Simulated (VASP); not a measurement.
# K (Im-3m) in VASP: further runs

Runs on K. Level: PBEsol. Tasks: single point.

Everything below comes from runs of VASP 6.6.1. Logs are shortened: lines on timing, memory, paths and dates and some standing lists are left out, and cuts for length are marked.

## (1) The cell of the first run

It takes space group Im-3m (No. 229, cubic). Conventional cell: a = 5.260 Å, b = 5.260 Å, c = 5.260 Å, α = 90.00°, β = 90.00°, γ = 90.00°.

## (2) Single point, PBEsol

File INCAR:

```
SYSTEM = K
PREC = Accurate
ENCUT = 520
EDIFF = 1E-6
ISMEAR = 0
SIGMA = 0.1
LREAL = .False.
LASPH = .True.
NELM = 60
ALGO = Fast
ISIF = 2
LWAVE = .False.
LCHARG = .False.
GGA = PS
NBANDS = 10
```

File KPOINTS:

```
Automatic mesh
0
Gamma
  6 6 6
  0 0 0
```

File POSCAR:

```
K
1.0
   -2.6301727157      2.6301727157      2.6301727157
    2.6301727157     -2.6301727157      2.6301727157
    2.6301727157      2.6301727157     -2.6301727157
K
1
Direct
    0.0000000000      0.0000000000      0.0000000000
```

Potentials or basis: VASP PAW PBE potentials, release 64 (K_sv).

Run with:

```console
$ cat potpaw_PBE.64/K_sv/POTCAR > POTCAR
$ mpirun -np 1 vasp_std > vasp.out
```

OUTCAR:

```text
SYSTEM = K
   PREC = Accurate
   ENCUT = 520
   EDIFF = 1E-6
   ISMEAR = 0
   LREAL = .False.
   LASPH = .True.
   NELM = 60
   ISIF = 2
   GGA = PS

 ion  position               nearest neighbor table
   1  0.000  0.000  0.000-

  LATTYP: Found a body centered cubic cell.
 ALAT       =     5.2603454314

  Lattice vectors:

 A1 = (  -2.6301727157,   2.6301727157,   2.6301727157)
 A2 = (   2.6301727157,  -2.6301727157,   2.6301727157)
 A3 = (   2.6301727157,   2.6301727157,  -2.6301727157)

Analysis of symmetry for initial positions (statically):
=====================================================================
 Subroutine PRICEL returns:
 Original cell was already a primitive cell.

 Routine SETGRP: Setting up the symmetry group for a
 body centered cubic supercell.

 Subroutine GETGRP returns: Found 48 space group operations
 (whereof 48 operations were pure point group operations)
 out of a pool of 48 trial point group operations.

The static configuration has the point symmetry O_h .

Analysis of symmetry for dynamics (positions and initial velocities):
=====================================================================
 Subroutine PRICEL returns:
 Original cell was already a primitive cell.

 Routine SETGRP: Setting up the symmetry group for a
 body centered cubic supercell.

 Subroutine GETGRP returns: Found 48 space group operations
 (whereof 48 operations were pure point group operations)
 out of a pool of 48 trial point group operations.

The dynamic configuration has the point symmetry O_h .

 Subroutine INISYM returns: Found 48 space group operations
 (whereof 48 operations are pure point group operations),
 and found     1 'primitive' translations

----------------------------------------------------------------------------------------

                                     Primitive cell

  volume of cell :      72.7801

  direct lattice vectors                    reciprocal lattice vectors
    -2.630172716  2.630172716  2.630172716     0.000000000  0.190101584  0.190101584
     2.630172716 -2.630172716  2.630172716     0.190101584  0.000000000  0.190101584
     2.630172716  2.630172716 -2.630172716     0.190101584  0.190101584  0.000000000

  length of vectors
     4.555592776  4.555592776  4.555592776     0.268844239  0.268844239  0.268844239

  position of ions in fractional coordinates (direct lattice)
     0.000000000  0.000000000  0.000000000

  ion indices of the primitive-cell ions
   primitive index   ion index
                 1           1

----------------------------------------------------------------------------------------

 KPOINTS: Automatic mesh

Automatic generation of k-mesh.
 Grid dimensions read from file:
 generate k-points for:    6    6    6

 Generating k-lattice:

  Cartesian coordinates                     Fractional coordinates (reciprocal lattice)
     0.000000000  0.031683597  0.031683597     0.166666667  0.000000000  0.000000000
     0.031683597  0.000000000  0.031683597     0.000000000  0.166666667  0.000000000
     0.031683597  0.031683597  0.000000000     0.000000000  0.000000000  0.166666667

  Length of vectors
     0.044807373  0.044807373  0.044807373

  Shift w.r.t. Gamma in fractional coordinates (k-lattice)
     0.000000000  0.000000000  0.000000000

 Subroutine IBZKPT returns following result:
 ===========================================

 Found     16 irreducible k-points:

 Following reciprocal coordinates:
            Coordinates               Weight
  0.000000  0.000000  0.000000      1.000000
  0.166667  0.000000  0.000000     12.000000
  0.333333  0.000000  0.000000     12.000000
  0.500000  0.000000  0.000000      6.000000
  0.166667  0.166667  0.000000     24.000000
  0.333333  0.166667  0.000000     48.000000
[... 8 lines left out ...]
  0.500000  0.500000  0.333333     12.000000
  0.500000  0.500000  0.500000      1.000000
   k-points           NKPTS =     16   k-points in BZ     NKDIM =     16   number of bands    NBANDS=     10
   number of dos      NEDOS =    301   number of ions     NIONS =      1
   total plane-waves  NPLWV =  46656
   dimension x,y,z NGX =    36 NGY =   36 NGZ =   36
   dimension x,y,z NGXF=    72 NGYF=   72 NGZF=   72
   ions per type =               1
   NGX,Y,Z   is equivalent  to a cutoff of  13.14, 13.14, 13.14 a.u.
   NGXF,Y,Z  is equivalent  to a cutoff of  26.27, 26.27, 26.27 a.u.
 SYSTEM =  K
   PREC   = accura    normal or accurate (medium, high low for compatibility)
   ISTART =      0    job   : 0-new  1-cont  2-samecut
   ICHARG =      2    charge: 1-file 2-atom 10-const
   ISPIN  =      1    spin polarized calculation?
   LNONCOLLINEAR =      F non collinear calculations
   LSORBIT =      F    spin-orbit coupling
   LASPH  =      T    aspherical Exc in radial PAW
   ENCUT  =  520.0 eV  38.22 Ry    6.18 a.u.   8.47  8.47  8.47*2*pi/ulx,y,z
   NELM   =     60;   NELMIN=  2; NELMDL= -5     # of ELM steps
   EDIFF  = 0.1E-05   stopping-criterion for ELM
   LREAL  =      F    real-space projection
   EDIFFG = 0.1E-04   stopping-criterion for IOM
   NSW    =      0    number of steps for IOM
   IBRION =     -1    ionic relax: 0-MD 1-quasi-New 2-CG
   NFREE  =      0    steps in history (QN), initial steepest desc. (CG)
   ISIF   =      2    stress and relaxation
   ISYM   =      2    0-nonsym 1-usesym 2-fastsym
   POTIM  = 0.5000    time-step for ionic-motion
   TEBEG  =    0.0;   TEEND  =   0.0 temperature during run
   PSTRESS=    0.0 pullay stress
   NELECT =       9.0000    total number of electrons
   NUPDOWN=      -1.0000    fix difference up-down
   EMIN   =  10.00;   EMAX   =-10.00  energy-range for DOS
   EFERMI =   0.00;   METHOD = LEGACY
   ISMEAR =     0;   SIGMA  =   0.10  broadening in eV -4-tet -1-fermi 0-gaus
   EFERMI_NEDOS =   21; number of points for ismear=-14 and -15
   IALGO  =     68    algorithm
   IMIX   =      4    mixing-type and parameters
     AMIX     =   0.40;   BMIX     =  1.00
     AMIX_MAG =   1.60;   BMIX_MAG =  1.00
  volume/ion in A,a.u.               =      72.78       491.14
  Fermi-wavevector in a.u.,A,eV,Ry     =   0.815614  1.541287  9.050955  0.665226
  Thomas-Fermi vector in A             =   1.925734
   LORBIT       =      0    0 simple, 1 ext, 2 COOP (PROOUT), +10 PAW based schemes
   GGA     = PS    functional components
   LHFCALC =     F    Hartree Fock is set to
   AEXX    =    0.0000 exact exchange contribution
   IVDW    =     0    specifies the selected vdW correction
   LEPSILON=     F    determine dielectric tensor
   LRPA    =     F    only Hartree local field effects (RPA)
 non-spin polarized calculation
 RMM-DIIS sequential band-by-band and
 Gauss-broadening in eV      SIGMA  =   0.10
  energy-cutoff  :      520.00
  volume of cell :       72.78
 maximum number of plane-waves:      1974
 NGX is ok and might be reduce to    36
   NGX = 17   NGY = 17   NGZ = 17

 number of electron       9.0000001 magnetization

 Free energy of the ion-electron system (eV)
  ---------------------------------------------------
  ext. energy  EPLUGINS =         0.00000000
  ---------------------------------------------------
  free energy    TOTEN  =        -1.11834296 eV

  energy without entropy =       -1.10595696  energy(sigma->0) =       -1.11214996

 E-fermi :  -0.1243     XC(G=0):  -5.7225

 val. band max:       -0.3917023111   @ k =   0.1667   0.1667   0.1667
 cond. band min:      -0.1131734890   @ k =   0.3333   0.1667   0.0000
 fundamental gap:      0.2785288221
 Fermi energy:        -0.1242960572

 k-point     1 :       0.0000    0.0000    0.0000
  band No.  band energies     occupation
      1     -32.1309      2.00000
      2     -15.6398      2.00000
      3     -15.6398      2.00000
      4     -15.6398      2.00000
      5      -2.3178      2.00000
      6       4.1617      0.00000
      7       4.1617      0.00000
      8       4.1617      0.00000
      9       5.0893      0.00000
     10       5.0893      0.00000

 k-point     2 :       0.1667    0.0000    0.0000
  band No.  band energies     occupation
      1     -32.1298      2.00000
      2     -15.6579      2.00000
      3     -15.6458      2.00000
      4     -15.6398      2.00000
      5      -1.9730      2.00000
      6       3.5267      0.00000
      7       3.7794      0.00000
      8       4.4386      0.00000
      9       4.8394      0.00000
     10       5.0292      0.00000

 k-point     3 :       0.3333    0.0000    0.0000
  band No.  band energies     occupation
      1     -32.1276      2.00000
      2     -15.6935      2.00000
      3     -15.6578      2.00000
      4     -15.6398      2.00000
      5      -1.0014      2.00000
      6       2.0156      0.00000
      7       3.2362      0.00000
      8       4.9265      0.00000
      9       5.1461      0.00000
     10       5.2404      0.00000

 k-point     4 :       0.5000    0.0000    0.0000
  band No.  band energies     occupation
      1     -32.1265      2.00000
      2     -15.7110      2.00000
      3     -15.6638      2.00000
      4     -15.6397      2.00000
      5       0.2995      0.00000
      6       0.5466      0.00000
      7       3.0227      0.00000
      8       4.7532      0.00000
      9       5.6250      0.00000
     10       5.8301      0.00000
[... 118 lines left out ...]
 k-point    14 :      -0.3333    0.3333    0.3333
  band No.  band energies     occupation
      1     -32.1248      2.00000
      2     -15.6867      2.00000
      3     -15.6778      2.00000
      4     -15.6778      2.00000
      5       0.1476      0.00012
      6       2.0690      0.00000
      7       3.2922      0.00000
      8       3.2922      0.00000
      9       3.9258      0.00000
     10       5.5768      0.00000

 k-point    15 :       0.5000    0.5000    0.3333
  band No.  band energies     occupation
      1     -32.1238      2.00000
      2     -15.6962      2.00000
      3     -15.6844      2.00000
      4     -15.6785      2.00000
      5       1.1451      0.00000
      6       1.3686      0.00000
      7       2.8887      0.00000
      8       3.2729      0.00000
      9       4.0578      0.00000
     10       6.0864      0.00000

 k-point    16 :       0.5000    0.5000    0.5000
  band No.  band energies     occupation
      1     -32.1230      2.00000
      2     -15.6912      2.00000
      3     -15.6912      2.00000
      4     -15.6912      2.00000
      5       1.5265      0.00000
      6       1.5265      0.00000
      7       3.3507      0.00000
      8       3.3507      0.00000
      9       3.3507      0.00000
     10       5.5303      0.00000

------------------------ aborting loop because EDIFF is reached ----------------------------------------

  FORCE on cell =-STRESS in cart. coord.  units (eV):
  Direction    XX          YY          ZZ          XY          YZ          ZX
  --------------------------------------------------------------------------------------
  -------------------------------------------------------------------------------------
  Total       -0.0317970     -0.0317970     -0.0317970     -0.0000000     -0.0000000      0.0000000
  in kB       -0.6999773     -0.6999773     -0.6999773     -0.0000000     -0.0000000      0.0000000
  external PRESSURE =      -0.6999773 kB  Pullay stress =       0.0000000 kB

 VOLUME and BASIS-vectors are now :
 -----------------------------------------------------------------------------
  energy-cutoff  :      520.00
  volume of cell :       72.78
      direct lattice vectors                 reciprocal lattice vectors
    -2.630172716  2.630172716  2.630172716     0.000000000  0.190101584  0.190101584
     2.630172716 -2.630172716  2.630172716     0.190101584  0.000000000  0.190101584
     2.630172716  2.630172716 -2.630172716     0.190101584  0.190101584  0.000000000

 POSITION                                       TOTAL-FORCE (eV/Angst)
 -----------------------------------------------------------------------------------
      0.00000      0.00000      0.00000        -0.000000      0.000000     -0.000000
 -----------------------------------------------------------------------------------
    total drift:                               -0.000000      0.000000      0.000000

  FREE ENERGIE OF THE ION-ELECTRON SYSTEM (eV)
  ---------------------------------------------------
  free  energy   TOTEN  =        -1.1183429613 eV

  energy  without entropy=       -1.1059569586  energy(sigma->0) =       -1.11214996
```

Wall time 6.3 s (1 thread of Intel Xeon 6975P-C (Granite Rapids), shared host); peak memory 0.19 GiB.

Results:

* Free energy: -1.1183 eV
* Pressure: -0.1 GPa

Caveat: the PAW data sets were made with another functional, which shifts forces and pressure a little.

## (3) Single point, PBEsol

File INCAR:

```
SYSTEM = K
ALGO = Fast
EDIFF = 1E-6
ENCUT = 520
GGA = PS
ISIF = 2
ISMEAR = 0
LASPH = .TRUE.
LCHARG = .FALSE.
LREAL = .FALSE.
LWAVE = .FALSE.
NBANDS = 10
NELM = 60
PREC = Accurate
SIGMA = 0.1
```

File KPOINTS:

```
k-points
0
G
  12 12 12
  0 0 0
```

POSCAR is that of step 2.

Potentials or basis: VASP PAW PBE potentials, release 64 (K_sv).

Run with:

```console
$ cat potpaw_PBE.64/K_sv/POTCAR > POTCAR
$ mpirun -np 1 vasp_std > vasp.out
```

It took 22 s on 1 thread of Intel Xeon 6975P-C (Granite Rapids), shared host; peak memory 0.22 GiB.

Results (log left out):

```yaml
Free_energy: -1.1339 eV
Pressure: -0.1 GPa
```

Levels at points of the mesh, in eV from the Fermi level:
```tsv
k point	band 2	band 3	band 4	band 5	band 6	band 7
(0.00, 0.00, 0.00)	-15.48	-15.48	-15.48	-2.16	4.32	4.32
(0.50, 0.00, 0.00)	-15.55	-15.51	-15.48	0.46	0.70	3.18
(0.50, 0.50, 0.50)	-15.53	-15.53	-15.53	1.68	1.68	3.51
```

Caveat: the PAW data sets were made with another functional, which shifts forces and pressure a little.
